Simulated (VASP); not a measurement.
# V2F3 (R-3c) in VASP: a series of runs

V2F3 is run at these levels: LDA; tasks: single point.

Program: VASP 6.6.1. These are calculated values, not measurements. Logs are shortened: lines on timing, memory, paths and dates and some standing lists are left out, and cuts for length are marked.

## Step 1: The cell of the first run

Symmetry: R-3c, No. 167, trigonal system. Conventional cell: a = 4.822 Å, b = 4.822 Å, c = 13.160 Å, α = 90.00°, β = 90.00°, γ = 120.00°. Within 2.5 Å of F (site symmetry 2) lie 4 V at 1.88 to 1.99 Å. V (site symmetry 3) has 6 F at 1.88 to 1.99 Å within 2.5 Å.

## Step 2: Single point, LDA

The input, INCAR:

```
  PREC = Accurate
  ENCUT = 520
  EDIFF = 1E-6
  ISMEAR = -1
  SIGMA = 0.1
  LREAL = False
  LASPH = True
  NELM = 80
  ALGO = Normal
  ISIF = 2
  LWAVE = False
  LCHARG = False
  NBANDS = 58
```

The input, KPOINTS:

```
regular mesh
0
Gamma
  5 5 5
```

The input, POSCAR:

```
V2F3
1.0
    2.4112444400      4.1763952900      0.0000000000
   -2.4112444400      4.1763952900      0.0000000000
    0.0000000000     -2.7842631900      4.3868146200
F V
6 4
Direct
    0.5552000000      0.9448000000      0.7500000000
    0.2500000000      0.5552000000      0.7500000000
    0.9448000000      0.2500000000      0.7500000000
    0.4448000000      0.0552000000      0.2500000000
    0.7500000000      0.4448000000      0.2500000000
    0.0552000000      0.7500000000      0.2500000000
    0.3523000000      0.3523000000      0.0569000000
    0.1477000000      0.1477000000      0.4431000000
    0.6477000000      0.6477000000      0.9431000000
    0.8523000000      0.8523000000      0.5569000000
```

Potentials or basis: VASP PAW LDA potentials, release 64 (F, V_sv).

Run with:

```
$ cat potpaw_LDA.64/F/POTCAR potpaw_LDA.64/V_sv/POTCAR > POTCAR
$ mpirun -np 1 vasp_std > vasp.out
```

OUTCAR:

```text
PREC = Accurate
   ENCUT = 520
   EDIFF = 1E-6
   ISMEAR = -1
   LREAL = False
   LASPH = True
   NELM = 80
   ISIF = 2

 ion  position               nearest neighbor table
   1  0.555  0.945  0.750-   9 1.88  10 1.88   7 1.99   8 1.99
   2  0.250  0.555  0.750-   9 1.88  10 1.88   7 1.99   8 1.99
   3  0.945  0.250  0.750-  10 1.88   9 1.88   8 1.99   7 1.99
   4  0.445  0.055  0.250-   7 1.88   8 1.88   9 1.99  10 1.99
   5  0.750  0.445  0.250-   7 1.88   8 1.88   9 1.99  10 1.99
   6  0.055  0.750  0.250-   8 1.88   7 1.88  10 1.99   9 1.99
   7  0.352  0.352  0.057-   5 1.88   4 1.88   6 1.88   2 1.99   3 1.99   1 1.99   8 2.69   9 2.83
                             9 2.83   9 2.83
   8  0.148  0.148  0.443-   6 1.88   4 1.88   5 1.88   3 1.99   2 1.99   1 1.99   7 2.69  10 2.83
                            10 2.83  10 2.83
   9  0.648  0.648  0.943-   2 1.88   1 1.88   3 1.88   5 1.99   6 1.99   4 1.99  10 2.69   7 2.83
                             7 2.83   7 2.83
  10  0.852  0.852  0.557-   3 1.88   1 1.88   2 1.88   6 1.99   5 1.99   4 1.99   9 2.69   8 2.83
                             8 2.83   8 2.83

  LATTYP: Found a trigonal (rhomboedric) cell.
 ALAT       =     5.1957938800
 COS(alpha) =     0.5692665040

  Lattice vectors:

 A1 = (   2.4112444400,   1.3921321000,   4.3868146200)
 A2 = (  -2.4112444400,   1.3921321000,   4.3868146200)
 A3 = (   0.0000000000,  -2.7842631900,   4.3868146200)

Analysis of symmetry for initial positions (statically):
=====================================================================
 Subroutine PRICEL returns:
 Original cell was already a primitive cell.

 Routine SETGRP: Setting up the symmetry group for a
 trigonal (rhombohedral) supercell.

 Subroutine GETGRP returns: Found 12 space group operations
 (whereof  6 operations were pure point group operations)
 out of a pool of 12 trial point group operations.

The static configuration has the point symmetry S_6 .
 The point group associated with its full space group is D_3d.

Analysis of symmetry for dynamics (positions and initial velocities):
=====================================================================
 Subroutine PRICEL returns:
 Original cell was already a primitive cell.

 Routine SETGRP: Setting up the symmetry group for a
 trigonal (rhombohedral) supercell.

 Subroutine GETGRP returns: Found 12 space group operations
 (whereof  6 operations were pure point group operations)
 out of a pool of 12 trial point group operations.

The dynamic configuration has the point symmetry S_6 .
 The point group associated with its full space group is D_3d.

 Subroutine INISYM returns: Found 12 space group operations
 (whereof  6 operations are pure point group operations),
 and found     1 'primitive' translations

----------------------------------------------------------------------------------------

                                     Primitive cell

  volume of cell :      88.3532

  direct lattice vectors                    reciprocal lattice vectors
     2.411244440  4.176395290  0.000000000     0.207361805  0.119720468  0.075985270
    -2.411244440  4.176395290  0.000000000    -0.207361805  0.119720468  0.075985270
     0.000000000 -2.784263190  4.386814620     0.000000000  0.000000000  0.227955837

  length of vectors
     4.822486637  4.822486637  5.195792916     0.251208420  0.251208420  0.227955837

  position of ions in fractional coordinates (direct lattice)
     0.555200000  0.944800000  0.750000000
     0.250000000  0.555200000  0.750000000
     0.944800000  0.250000000  0.750000000
     0.444800000  0.055200000  0.250000000
     0.750000000  0.444800000  0.250000000
     0.055200000  0.750000000  0.250000000
     0.352300000  0.352300000  0.056900000
     0.147700000  0.147700000  0.443100000
     0.647700000  0.647700000  0.943100000
     0.852300000  0.852300000  0.556900000

  ion indices of the primitive-cell ions
   primitive index   ion index
                 1           1
                 2           2
                 3           3
                 4           4
                 5           5
                 6           6
                 7           7
                 8           8
                 9           9
                10          10

----------------------------------------------------------------------------------------

 KPOINTS: regular mesh

Automatic generation of k-mesh.
 Grid dimensions read from file:
 generate k-points for:    5    5    5

 Generating k-lattice:

  Cartesian coordinates                     Fractional coordinates (reciprocal lattice)
     0.041472361  0.023944094  0.015197054     0.200000000  0.000000000  0.000000000
    -0.041472361  0.023944094  0.015197054     0.000000000  0.200000000  0.000000000
     0.000000000  0.000000000  0.045591167     0.000000000  0.000000000  0.200000000

  Length of vectors
     0.050241684  0.050241684  0.045591167

  Shift w.r.t. Gamma in fractional coordinates (k-lattice)
     0.000000000  0.000000000  0.000000000

 Subroutine IBZKPT returns following result:
 ===========================================

 Found     19 irreducible k-points:

 Following reciprocal coordinates:
            Coordinates               Weight
  0.000000  0.000000  0.000000      1.000000
  0.200000 -0.000000  0.000000      6.000000
  0.400000  0.000000  0.000000      6.000000
  0.200000  0.200000  0.000000      6.000000
  0.400000  0.200000  0.000000     12.000000
 -0.400000  0.200000 -0.000000     12.000000
[... 11 lines left out ...]
  0.000000  0.000000  0.400000      2.000000
  0.200000 -0.000000  0.400000      6.000000
   k-points           NKPTS =     19   k-points in BZ     NKDIM =     19   number of bands    NBANDS=     58
   number of dos      NEDOS =    301   number of ions     NIONS =     10
   total plane-waves  NPLWV =  51840
   dimension x,y,z NGX =    36 NGY =   36 NGZ =   40
   dimension x,y,z NGXF=    72 NGYF=   72 NGZF=   80
   ions per type =               6   4
   NGX,Y,Z   is equivalent  to a cutoff of  12.41, 12.41, 12.80 a.u.
   NGXF,Y,Z  is equivalent  to a cutoff of  24.82, 24.82, 25.60 a.u.
 SYSTEM =  unknown system
   PREC   = accura    normal or accurate (medium, high low for compatibility)
   ISTART =      0    job   : 0-new  1-cont  2-samecut
   ICHARG =      2    charge: 1-file 2-atom 10-const
   ISPIN  =      1    spin polarized calculation?
   LNONCOLLINEAR =      F non collinear calculations
   LSORBIT =      F    spin-orbit coupling
   LASPH  =      T    aspherical Exc in radial PAW
   ENCUT  =  520.0 eV  38.22 Ry    6.18 a.u.   8.97  8.97  9.66*2*pi/ulx,y,z
   NELM   =     80;   NELMIN=  2; NELMDL= -5     # of ELM steps
   EDIFF  = 0.1E-05   stopping-criterion for ELM
   LREAL  =      F    real-space projection
   EDIFFG = 0.1E-04   stopping-criterion for IOM
   NSW    =      0    number of steps for IOM
   IBRION =     -1    ionic relax: 0-MD 1-quasi-New 2-CG
   NFREE  =      0    steps in history (QN), initial steepest desc. (CG)
   ISIF   =      2    stress and relaxation
   ISYM   =      2    0-nonsym 1-usesym 2-fastsym
   POTIM  = 0.5000    time-step for ionic-motion
   TEBEG  =    0.0;   TEEND  =   0.0 temperature during run
   PSTRESS=    0.0 pullay stress
   NELECT =      94.0000    total number of electrons
   NUPDOWN=      -1.0000    fix difference up-down
   EMIN   =  10.00;   EMAX   =-10.00  energy-range for DOS
   EFERMI =   0.00;   METHOD = LEGACY
   ISMEAR =    -1;   SIGMA  =   0.10  broadening in eV -4-tet -1-fermi 0-gaus
   EFERMI_NEDOS =   21; number of points for ismear=-14 and -15
   IALGO  =     38    algorithm
   IMIX   =      4    mixing-type and parameters
     AMIX     =   0.40;   BMIX     =  1.00
     AMIX_MAG =   1.60;   BMIX_MAG =  1.00
  volume/ion in A,a.u.               =       8.84        59.62
  Fermi-wavevector in a.u.,A,eV,Ry     =   1.671258  3.158219 38.002462  2.793102
  Thomas-Fermi vector in A             =   2.756612
   LORBIT       =      0    0 simple, 1 ext, 2 COOP (PROOUT), +10 PAW based schemes
   GGA     = CA    functional components
   LHFCALC =     F    Hartree Fock is set to
   AEXX    =    0.0000 exact exchange contribution
   IVDW    =     0    specifies the selected vdW correction
   LEPSILON=     F    determine dielectric tensor
   LRPA    =     F    only Hartree local field effects (RPA)
 non-spin polarized calculation
  energy-cutoff  :      520.00
  volume of cell :       88.35
 maximum number of plane-waves:      2398
   NGX = 17   NGY = 17   NGZ = 19

 number of electron      94.0000008 magnetization

 Free energy of the ion-electron system (eV)
  ---------------------------------------------------
  ext. energy  EPLUGINS =         0.00000000
  ---------------------------------------------------
  free energy    TOTEN  =       -64.18433591 eV

  energy without entropy =      -63.75114142  energy(sigma->0) =      -63.96773866

 E-fermi :  11.2244     XC(G=0): -13.2225

 val. band max:       11.2240176651   @ k =   0.0000   0.0000   0.0000
 cond. band min:      11.2262408939   @ k =   0.4000   0.0000   0.2000
 fundamental gap:      0.0022232288
 Fermi energy:        11.2243924547

 k-point     1 :       0.0000    0.0000    0.0000
  band No.  band energies     occupation
      1     -52.9156      2.00000
      2     -52.8490      2.00000
      3     -52.8327      2.00000
      4     -52.7909      2.00000
      5     -27.8035      2.00000
      6     -27.7322      2.00000
[... 50 lines left out ...]
     57      12.7850      0.00000
     58      13.7481      0.00000

 k-point     2 :       0.2000   -0.0000    0.0000
  band No.  band energies     occupation
      1     -52.9068      2.00000
      2     -52.8476      2.00000
      3     -52.8365      2.00000
      4     -52.7974      2.00000
      5     -27.8139      2.00000
      6     -27.7136      2.00000
[... 50 lines left out ...]
     57      12.9549      0.00000
     58      13.5818      0.00000
[... 974 lines left out ...]
     57      13.1295      0.00000
     58      13.4499      0.00000

 k-point    19 :       0.2000   -0.0000    0.4000
  band No.  band energies     occupation
      1     -52.8816      2.00000
      2     -52.8762      2.00000
      3     -52.8172      2.00000
      4     -52.8134      2.00000
      5     -27.7617      2.00000
      6     -27.7166      2.00000
[... 50 lines left out ...]
     57      13.2007      0.00000
     58      13.3394      0.00000

------------------------ aborting loop because EDIFF is reached ----------------------------------------

  FORCE on cell =-STRESS in cart. coord.  units (eV):
  Direction    XX          YY          ZZ          XY          YZ          ZX
  --------------------------------------------------------------------------------------
  -------------------------------------------------------------------------------------
  Total       27.7921370     27.7921025     24.4423278      0.0000000      0.0000019      0.0000000
  in kB      503.9766437    503.9760187    443.2319236      0.0000000      0.0000340      0.0000000
  external PRESSURE =     483.7281953 kB  Pullay stress =       0.0000000 kB

 VOLUME and BASIS-vectors are now :
 -----------------------------------------------------------------------------
  energy-cutoff  :      520.00
  volume of cell :       88.35
      direct lattice vectors                 reciprocal lattice vectors
     2.411244440  4.176395290  0.000000000     0.207361805  0.119720468  0.075985270
    -2.411244440  4.176395290  0.000000000    -0.207361805  0.119720468  0.075985270
     0.000000000 -2.784263190  4.386814620     0.000000000  0.000000000  0.227955837

 POSITION                                       TOTAL-FORCE (eV/Angst)
 -----------------------------------------------------------------------------------
     -0.93942      4.17640      3.29011         0.101633      0.000000     -0.000000
     -0.73591      1.27464      3.29011        -0.050816      0.088016     -0.000000
      1.67533      2.90176      3.29011        -0.050816     -0.088016     -0.000000
      0.93942      1.39213      1.09670        -0.101633     -0.000000     -0.000000
      0.73591      4.29389      1.09670         0.050816     -0.088016     -0.000000
     -1.67533      2.66677      1.09670         0.050816      0.088016     -0.000000
      0.00000      2.78426      0.24961         0.000000     -0.000000     -2.368020
      0.00000      0.00000      1.94380         0.000000      0.000000      2.368020
      0.00000      2.78426      4.13720         0.000000      0.000000      2.368020
      0.00000      5.56853      2.44302         0.000000     -0.000000     -2.368020
 -----------------------------------------------------------------------------------
    total drift:                               -0.000000     -0.000000      0.000000

  FREE ENERGIE OF THE ION-ELECTRON SYSTEM (eV)
  ---------------------------------------------------
  free  energy   TOTEN  =       -64.1843359086 eV

  energy  without entropy=      -63.7511414157  energy(sigma->0) =      -63.96773866
```

Run time: 2.3 min. Hardware: 1 thread of Oxide Virtual Turin-like, shared host; peak memory 0.18 GiB.

What came out:

```yaml
Free_energy: -64.1843 eV
Pressure: 48.4 GPa
Largest_force: 2.368 eV/Å
Band_gap_on_the_k_mesh: zero (band 47 reaches 11.46 eV, above the bottom of band 48 at 10.99 eV)
```

Forces on the atoms (eV/Å):
```
F    0.102  0.000  0.000
F   -0.051  0.088  0.000
F   -0.051 -0.088  0.000
F   -0.102  0.000  0.000
F    0.051 -0.088  0.000
F    0.051  0.088  0.000
V    0.000  0.000 -2.368
V    0.000  0.000  2.368
V    0.000  0.000  2.368
V    0.000  0.000 -2.368
```

Stress tensor (GPa, compression positive):
```
50.40  0.00  0.00
 0.00 50.40  0.00
 0.00  0.00 44.32
```

Levels at points of the mesh, in eV from the Fermi level:
| k point | band 43 | band 44 | band 45 | band 46 | band 47 | band 48 | band 49 | band 50 | band 51 | band 52 |
| --- | --- | --- | --- | --- | --- | --- | --- | --- | --- | --- |
| (0.00, 0.00, 0.00) | -0.87 | -0.31 | -0.31 | -0.29 | -0.27 | -0.20 | -0.20 | 0.00 | 0.00 | 0.24 |

Caveat: the run has no spin polarisation; semilocal functionals often make such compounds metallic where correlation or magnetic order opens a gap, which also shifts bond lengths; forces of over 1 eV/Å act on the atoms, so gaps and moduli don't describe the material at rest.

## Step 3: Single point, LDA

The input, INCAR:

```
SYSTEM = V2F3
PREC = Accurate
ENCUT = 520
EDIFF = 1E-7
ISMEAR = -1
SIGMA = 0.1
LREAL = .False.
LASPH = .True.
NELM = 100
ALGO = Normal
ISIF = 2
LWAVE = .False.
LCHARG = .False.
NBANDS = 58
```

The input, KPOINTS:

```
Automatic mesh
0
Gamma
  5 5 5
  0 0 0
```

POSCAR is that of step 2.

Potentials or basis: VASP PAW LDA potentials, release 64 (F, V_sv).

Run with:

```
$ cat potpaw_LDA.64/F/POTCAR potpaw_LDA.64/V_sv/POTCAR > POTCAR
$ mpirun -np 1 vasp_std > vasp.out
```

Wall time 1.9 min (1 thread of Oxide Virtual Turin-like, shared host); peak memory 0.18 GiB.

The run converged. Its results:

```yaml
Free_energy: -64.1843 eV
Pressure: 48.4 GPa
Largest_force: 2.368 eV/Å
Band_gap_on_the_k_mesh: zero (band 47 reaches 11.46 eV, above the bottom of band 48 at 10.99 eV)
```

Forces on the atoms (eV/Å):
```
F    0.101  0.000  0.000
F   -0.051  0.088  0.000
F   -0.051 -0.088  0.000
F   -0.101  0.000  0.000
F    0.051 -0.088  0.000
F    0.051  0.088  0.000
V    0.000  0.000 -2.368
V    0.000  0.000  2.368
V    0.000  0.000  2.368
V    0.000  0.000 -2.368
```

Stress tensor (GPa, compression positive):
```
50.44  0.00  0.00
 0.00 50.44  0.00
 0.00  0.00 44.37
```

Levels at points of the mesh, in eV from the Fermi level:
```tsv
k point	band 45	band 46	band 47	band 48	band 49	band 50
(0.00, 0.00, 0.00)	-0.31	-0.29	-0.27	-0.20	-0.20	0.00
```

Caveat: the run has no spin polarisation; semilocal functionals often make such compounds metallic where correlation or magnetic order opens a gap, which also shifts bond lengths; forces of over 1 eV/Å act on the atoms, so gaps and moduli don't describe the material at rest.

## Step 4: Single point, LDA

The input, INCAR:

```
SYSTEM = V2F3
PREC = Accurate
ENCUT = 520
EDIFF = 1E-6
ISMEAR = -1
SIGMA = 0.1
LREAL = .FALSE.
LASPH = .TRUE.
NELM = 60
ALGO = Normal
ISIF = 2
LWAVE = .FALSE.
LCHARG = .FALSE.
NBANDS = 58
ISYM = 0
```

The input, KPOINTS:

```
Automatic mesh
0
G
  5 5 5
  0 0 0
```

POSCAR is that of step 3.

Run with:

```
$ cat potpaw_LDA.64/F/POTCAR potpaw_LDA.64/V_sv/POTCAR > POTCAR
$ mpirun -np 1 vasp_std > vasp.out
```

Run time: 7.7 min. Hardware: 1 thread of Oxide Virtual Turin-like, shared host; peak memory 0.3 GiB.

It converged, with:

```
Free energy            : -64.1843 eV
Pressure               : 48.4 GPa
Largest force          : 2.368 eV/Å
Band gap on the k mesh : zero (band 47 reaches 11.46 eV, above the bottom of band 48 at 10.99 eV)
```

Forces in eV/Å, atoms in the order of the input:
```
F    0.101  0.000  0.000
F   -0.051  0.088  0.000
F   -0.051 -0.088  0.000
F   -0.101  0.000  0.000
F    0.051 -0.088  0.000
F    0.051  0.088  0.000
V    0.000  0.000 -2.368
V    0.000  0.000  2.368
V    0.000  0.000  2.368
V    0.000  0.000 -2.368
```

Stress tensor (GPa, compression positive):
```
50.40  0.00  0.00
 0.00 50.40  0.00
 0.00  0.00 44.33
```

Levels at points of the mesh, in eV from the Fermi level:
```tsv
k point	band 43	band 44	band 45	band 46	band 47	band 48	band 49	band 50	band 51	band 52
(0.00, 0.00, 0.00)	-0.87	-0.31	-0.31	-0.29	-0.27	-0.20	-0.20	0.00	0.00	0.24
```

Caveat: the run has no spin polarisation; semilocal functionals often make such compounds metallic where correlation or magnetic order opens a gap, which also shifts bond lengths; forces of over 1 eV/Å act on the atoms, so gaps and moduli don't describe the material at rest. With open d or f shells a metallic result of LDA can be an artefact of self-interaction; +U or a hybrid may open a gap.
